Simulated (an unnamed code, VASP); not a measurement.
# W3Br: VASP beside the unnamed code

```
CELL_PARAMETERS angstrom
-1.93604 1.93604 4.47395
1.93604 -1.93604 4.47395
1.93604 1.93604 -4.47395
ATOMIC_POSITIONS crystal
W 0.50000 0.50000 0.00000
W 0.25000 0.75000 0.50000
W 0.75000 0.25000 0.50000
Br 0.00000 0.00000 0.00000
```

Alike in both runs: functional PBE; k mesh 6 × 6 × 6; occupations gaussian, width 0.1 eV; no spin polarisation.

The unnamed code relaxed the structure, and its values are those at the end. VASP's run is a single point on that final structure, the one shown.

|  | VASP | unnamed code |
| --- | --- | --- |
| version | VASP 6.6.1 | unnamed code |
| potentials or method | VASP PAW PBE potentials, release 64 (W_sv, Br) | scalar-relativistic, plane waves, PAW |
| plane-wave cutoff (eV) | 520 | 420 |
| valence electrons in the cell | 49 | 49 |

```tsv
	VASP	unnamed code	unnamed code less VASP
gap on the k mesh at the Fermi level (eV)	none	none	-
pressure (GPa)	0.6	0.2	-0.36
```

A gap of «none» marks a metal or a gap that the smearing closes.

The k mesh is coarse, so the values compare programs but aren't converged. Neither program's run includes spin-orbit coupling.

Run times:

|  | VASP | unnamed code |
| --- | --- | --- |
| wall time | not given | 9.9 s |
| run on | 1 core | 1 thread |
| processor | Intel Xeon 6975P-C (Granite Rapids) | Intel Xeon 6975P-C (Granite Rapids) |
| launch command | `mpirun -np 1 vasp_std > vasp.out` | `dft run input.yaml --threads 1 --pin off --max-ram 2560MiB --backend cpu --events-out ev --progress --plain --runs-dir out` |

Each time is that of a single run on a shared host, so it is rough. The unnamed code's time covers its whole relaxation, of 5 steps. The unnamed code was a development build. These times show the scale of the cost.
